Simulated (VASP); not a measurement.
A run of VASP 6.6.1 is set up as follows.

File INCAR:

```
SYSTEM = Mo
  ALGO = Normal
  EDIFF = 1E-6
  ENCUT = 520
  GGA = PS
  ISIF = 2
  ISMEAR = 0
  LASPH = .True.
  LCHARG = .True.
  LELF = .True.
  LREAL = .False.
  LVHAR = .True.
  LWAVE = .False.
  NBANDS = 13
  NELM = 100
  PREC = Accurate
  SIGMA = 0.15
```

The input KPOINTS:

```
k-points
0
Gamma
  26 26 26
  0 0 0
```

Contents of POSCAR:

```
Mo
1.0
   -1.4864207557      1.4864207557      1.4864207557
    1.4864207557     -1.4864207557      1.4864207557
    1.4864207557      1.4864207557     -1.4864207557
Mo
1
Direct
    0.0000000000      0.0000000000      0.0000000000
```

Potentials or basis: VASP PAW PBE potentials, release 64 (Mo_sv).

The run is started by

```sh
$ cat potpaw_PBE.64/Mo_sv/POTCAR > POTCAR
$ mpirun -np 1 vasp_std > vasp.out
```

Q: Estimate the pressure.

A: 60.1 GPa.

Q: What does it give for the band gap on the k mesh?

A: Zero (bands 7 and 8 overlap by 6.86 eV).

Caveat: the cell differs from its parent crystal (strain -0.050 along x and y, -0.050 along z); the cell stands under pressure; the PAW data sets were made with another functional, which shifts forces and pressure a little.

Cost: the PBEsol single point behind this took 2 min of wall time on one MPI rank of Intel Xeon 8259CL. The host was shared with other jobs, which can slow a run.
